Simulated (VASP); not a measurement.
The system is Pr2F3.

```
CELL_PARAMETERS angstrom
3.82854 0.00000 0.00000
-1.91427 3.31562 0.00000
0.00000 0.00000 6.92887
ATOMIC_POSITIONS crystal
Pr 0.66667 0.33333 0.78446
Pr 0.33333 0.66667 0.21554
F 0.66667 0.33333 0.39635
F 0.33333 0.66667 0.60365
F 0.00000 0.00000 0.00000
```

The cell was generated, and may not be a known phase.

- Program: VASP 6.6.1
- Task: relaxation of cell and atoms
- Functional: PBE
- Potentials or basis: VASP PAW PBE potentials, release 64 (Pr, F)
- Cutoff: 600 eV
- k mesh: 12 × 12 × 6
- Occupations: gaussian, width 0.1 eV
- Spin: no spin polarisation

At the start: pressure -5.9 GPa; volume 17.59 Å³/atom.

Problem. Where does the relaxation end?

Solution. Over 23 steps the energy falls by 41.1 meV/atom and the volume is 16.03 Å³/atom (-8.9 %); space group P-3m1 (No. 164, to 0.1 Å) before and after.

The path:
```
step  energy change (eV)  largest force (eV/Å)  pressure (GPa)  volume (Å³)
   1              0.0000                0.4346           -5.91        87.95
   2             -0.1731                0.3432           -0.57        79.95
   3             -0.1710                0.3899            0.51        79.23
   4             -0.1725                0.3624            0.30        79.59
   5             -0.1729                0.3500            0.12        79.76
   6             -0.1840                0.2503            0.37        79.42
   7             -0.1946                0.1419            0.85        78.61
   8             -0.2003                0.1477           -0.53        79.83
   9             -0.2002                0.1482           -0.25        79.76
  10             -0.2003                0.1498           -0.24        79.80
  11             -0.2038                0.0337           -0.01        79.81
  12             -0.2041                0.0547            0.17        79.81
  13             -0.2047                0.0410           -0.10        80.12
  14             -0.2048                0.0360           -0.24        80.28
  15             -0.2055                0.0299           -0.06        80.15
  16             -0.2056                0.0236            0.02        80.08
  17             -0.2055                0.0121            0.27        79.93
  18             -0.2057                0.0158            0.12        80.03
  19             -0.2057                0.0187            0.08        80.04
  20             -0.2057                0.0251            0.04        80.06
  21             -0.2057                0.0197            0.11        80.05
  22             -0.2057                0.0137           -0.26        80.23
  23             -0.2057                0.0095           -0.02        80.15
```

Final structure:
```xyz
5
Lattice="3.6606 0.0000 0.0000 -1.8303 3.1702 0.0000 0.0000 0.0000 6.9065" Properties=species:S:1:pos:R:3 pbc="T T T"
Pr    1.8303    1.0567    5.4870
Pr    0.0000    2.1134    1.4195
F     1.8303    1.0567    2.6494
F     0.0000    2.1134    4.2572
F     0.0000    0.0000    0.0000
```

Caveat: the highest band is partly filled, so the run has too few bands; an odd number of electrons without spin polarisation forces a metal; a magnetic or distorted state may lie lower; the run has no spin polarisation; semilocal functionals describe open f shells poorly, which spoils levels, moments and volumes.

Run time: the PBE cell relaxation behind this (5 atoms in its input) took 59 min of wall time on one MPI rank of Intel Xeon 6975P-C (Granite Rapids). Launch command: `mpirun -np 1 vasp_std > vasp.out`. The host was shared, so the time is rough.
